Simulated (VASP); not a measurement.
Input of a VASP 6.6.1 run:

INCAR

```
SYSTEM = Li14Ta17O48
PREC = Accurate
ENCUT = 650
EDIFF = 1E-6
ISMEAR = 0
SIGMA = 0.02
LREAL = Auto
LASPH = .TRUE.
NELM = 120
ALGO = Normal
ISIF = 2
LWAVE = .FALSE.
LCHARG = .FALSE.
GGA = PE
NBANDS = 304
NELECT = 514.0
GGA_COMPAT = .FALSE.
```

KPOINTS

```
Automatic mesh
0
G
  1 1 1
  0 0 0
```

Contents of POSCAR:

```
Li14Ta17O48
1.0
    5.1540000000      2.9756632874      9.1886666666
   -5.1540000000      2.9756632874      9.1886666666
    0.0000000000     -5.9513265748      9.1886666666
Ta Li O
17 14 48
Direct
    0.1424298420      0.1451093143      0.1464553659
    0.0017137493      0.0012471214     -0.0011991353
   -0.0051064269     -0.0121820963      0.5206086639
   -0.0090685636      0.5182321736     -0.0056630296
   -0.0051373847      0.5049188823      0.4997012711
    0.5184610415     -0.0038286364     -0.0120788609
    0.4966261830     -0.0048237588      0.5082274314
    0.5078540961      0.4971528932     -0.0064672301
    0.5002577343      0.5021859454      0.5043755905
    0.2604728123      0.2578891879      0.2482975442
    0.2457754122      0.2627094440      0.7355966210
    0.2634079629      0.7338332637      0.2455419121
    0.2559657442      0.7433751350      0.7573553407
    0.7337694416      0.2458365739      0.2631982361
    0.7458231014      0.2574274864      0.7522193390
    0.7493348022      0.7517812515      0.2534120607
    0.7480924437      0.7485489823      0.7497661050
    0.1317862496      0.1366521790      0.6421936906
    0.1366782219      0.6471520286      0.1390388999
    0.1504806626      0.6383430995      0.6376378210
    0.6496772470      0.1321386362      0.1403228021
    0.6392461789      0.1498676380      0.6379172722
    0.6368161428      0.6379228560      0.1499911034
    0.6408983170      0.6438003348      0.6373984969
    0.3925040111      0.3931083961      0.3921056875
    0.3895255627      0.8882818685      0.3914617409
    0.3867473490      0.8884250751      0.8925762518
    0.8901390489      0.3858074618      0.3924881552
    0.8910279440      0.3862695040      0.8911520913
    0.8901760396      0.8907577237      0.3855900341
    0.8966071969      0.8990321096      0.8950545555
    0.0626210000      0.1750684195      0.3528842945
    0.0587423189      0.1841734404      0.8605359566
    0.0574539266      0.6844490760      0.3630922452
    0.0554578053      0.6893924192      0.8637730434
    0.5532985122      0.1844457765      0.3653218435
    0.5658574756      0.1789162649      0.8577796586
    0.5590184453      0.6840737422      0.3589602685
    0.5583424949      0.6859583273      0.8633860385
    0.3520627959      0.0639091288      0.1762061570
    0.3640577297      0.0568410048      0.6870649527
    0.3662577649      0.5538844626      0.1847894637
    0.3563471234      0.5686686212      0.6773033442
    0.8596267260      0.0589220306      0.1823888840
    0.8650293615      0.0567218333      0.6878685179
    0.8618454208      0.5555782496      0.1859297360
    0.8639981373      0.5574063639      0.6851889473
    0.1697610742      0.3499803214      0.0712461978
    0.1851890631      0.3639473091      0.5544511633
    0.1824542564      0.8619627934      0.0592836685
    0.1851523304      0.8647012245      0.5561349455
    0.6866989777      0.3660317290      0.0570370507
    0.6840908426      0.3608271639      0.5585707840
    0.6879775160      0.8622941632      0.0560654027
    0.6849025331      0.8622523584      0.5574410963
    0.1148011334      0.4368447888      0.3033712729
    0.1112794309      0.4328752788      0.8111417062
    0.1147748916      0.9451410150      0.2927533599
    0.1121799530      0.9319300500      0.8081209699
    0.6121474024      0.4332069678      0.3082130679
    0.6183380412      0.4426934932      0.8023677618
    0.6090958595      0.9343628366      0.3092171727
    0.6105316970      0.9364032531      0.8050621116
    0.4443762918      0.3019465285      0.1161499723
    0.4334803832      0.3078666851      0.6126241282
    0.4327074991      0.8100268627      0.1112562062
    0.4360340312      0.8067235928      0.6142160392
    0.9450676794      0.2918292239      0.1138239848
    0.9341762117      0.3091189746      0.6073301130
    0.9315212366      0.8085305498      0.1125408277
    0.9364205964      0.8046858273      0.6112836220
    0.3052835390      0.1131199767      0.4346242722
    0.2919389322      0.1152245356      0.9467004225
    0.3072418333      0.6117354305      0.4338133479
    0.3065151010      0.6155381899      0.9404787414
    0.8104412062      0.1115106668      0.4322604900
    0.8074147901      0.1150306225      0.9317645199
    0.8068847181      0.6131703215      0.4361568156
    0.8065218779      0.6115059680      0.9361498368
```

Potentials or basis: VASP PAW PBE potentials, release 64 (Ta_pv, Li_sv, O).

Run with:

```bash
$ cat potpaw_PBE.64/Ta_pv/POTCAR potpaw_PBE.64/Li_sv/POTCAR potpaw_PBE.64/O/POTCAR > POTCAR
$ mpirun -np 1 vasp_gam > vasp.out
```

Estimate the largest force.

0.161 eV/Å.

Forces on the atoms (eV/Å):
```
Ta   0.013  0.003  0.030
Ta   0.000 -0.006 -0.091
Ta  -0.023  0.102 -0.123
Ta   0.085 -0.040 -0.101
Ta   0.039  0.007 -0.085
Ta  -0.073 -0.083 -0.117
Ta  -0.016  0.041 -0.084
Ta  -0.025 -0.033 -0.065
Ta   0.012  0.016 -0.112
Ta   0.005 -0.019 -0.160
Ta   0.053 -0.080 -0.041
Ta  -0.111 -0.009 -0.044
Ta  -0.027  0.020 -0.102
Ta   0.043  0.085 -0.044
Ta   0.011  0.019 -0.095
Ta   0.009 -0.003 -0.105
Ta   0.007  0.002 -0.040
Li   0.005  0.002  0.002
Li  -0.001 -0.005  0.002
Li  -0.003 -0.004  0.001
Li  -0.002  0.000  0.003
Li   0.001 -0.002  0.003
Li   0.001  0.003  0.002
Li   0.000  0.006  0.004
Li  -0.001  0.001  0.000
Li   0.000  0.003 -0.002
Li  -0.003  0.001  0.004
Li   0.000  0.001  0.001
Li  -0.002 -0.001  0.004
Li   0.000  0.002  0.006
Li   0.002 -0.001  0.007
O   -0.035 -0.003  0.038
O   -0.039  0.050  0.030
O   -0.041  0.054  0.033
O   -0.056  0.100  0.068
O   -0.045 -0.007 -0.013
O   -0.051  0.088  0.052
O   -0.042  0.056  0.028
O   -0.045  0.035  0.020
O    0.027 -0.025  0.026
O   -0.027 -0.065  0.036
O    0.036 -0.033 -0.020
O   -0.043 -0.070  0.030
O   -0.022 -0.054  0.024
O   -0.071 -0.102  0.081
O   -0.040 -0.086  0.047
O   -0.022 -0.065  0.031
O    0.006  0.027  0.040
O    0.018  0.040 -0.011
O    0.064  0.007  0.030
O    0.112  0.004  0.062
O    0.064  0.009  0.032
O    0.075  0.006  0.033
O    0.105  0.000  0.063
O    0.065  0.016  0.028
O   -0.110 -0.002  0.057
O   -0.065  0.007  0.034
O    0.034 -0.068 -0.039
O   -0.060  0.009  0.021
O   -0.084  0.006  0.046
O   -0.058  0.028  0.027
O   -0.080  0.005  0.036
O   -0.035  0.032  0.001
O    0.062  0.099  0.064
O    0.050  0.065  0.042
O    0.037  0.063  0.042
O    0.042  0.037  0.016
O   -0.074  0.009 -0.042
O    0.038  0.042  0.017
O    0.041  0.062  0.037
O    0.044  0.007 -0.004
O    0.044 -0.089  0.048
O    0.041  0.058 -0.037
O    0.037 -0.077  0.045
O    0.033 -0.079  0.049
O    0.036 -0.064  0.042
O    0.033 -0.063  0.031
O    0.016 -0.060  0.024
O   -0.017 -0.041 -0.004
```

Caveat: the k points lie up to 0.74 Å⁻¹ apart; the cell carries a net charge on a neutralising background, which shifts energy and pressure.

Time and hardware: the PBE single point behind this (79 atoms in its input) needed 44 min on one MPI rank of Intel Xeon 8259CL. The host was shared, so the time is rough.
